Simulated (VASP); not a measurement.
Set up this calculation in VASP 6.6.1, as the native input.

* Task: single point
* Functional: LDA
* Potentials or basis: VASP PAW LDA potentials, release 64 (Te, Rh_pv)
* Cutoff: 500 eV
* k mesh: 7 × 7 × 4
* Occupations: methfessel-paxton, width 0.05 eV
* Spin: no spin polarisation
* Dipole correction: no
* Further INCAR settings: ALGO = Normal; EDIFF = 1e-06; NBANDS = 29

The structure of TeRh lies in POSCAR:

```
TeRh
1.0
    3.9527234004     -0.0079074153      0.0000000000
   -1.9832097227      3.4509448092      0.0000000000
    0.0000000000      0.0000000000      5.6071337393
Te Rh
2 2
Direct
    0.3319336085      0.6652599263      0.2500000000
    0.6680663915      0.3347400737      0.7500000000
    0.0000000000      0.0000000000      0.0000000000
    0.0000000000      0.0000000000      0.5000000000
```

One way to write it, as run:

INCAR

```
SYSTEM = TeRh
  PREC = Accurate
  ENCUT = 500
  EDIFF = 1E-6
  ISMEAR = 1
  SIGMA = 0.05
  LREAL = .False.
  LASPH = .True.
  NELM = 120
  ALGO = Normal
  ISIF = 2
  LWAVE = .False.
  LCHARG = .False.
  NBANDS = 29
  GGA_COMPAT = .False.
```

KPOINTS

```
regular mesh
0
Gamma
  7 7 4
  0 0 0
```

Potentials or basis: VASP PAW LDA potentials, release 64 (Te, Rh_pv).

Run with:

```sh
$ cat potpaw_LDA.64/Te/POTCAR potpaw_LDA.64/Rh_pv/POTCAR > POTCAR
$ mpirun -np 1 vasp_std > vasp.out
```

Results of the run:

| Item | Value |
| --- | --- |
| Pressure | 0.2 GPa |
| Band gap on the k mesh | zero (bands 21 and 22 overlap by 2.64 eV) |

Caveat: spin-orbit coupling is left out, which moves the levels of the heavy elements.

Run time: 5.3 min on 1 thread of Intel Xeon 8481C (shared host), peak memory 0.25 GiB.
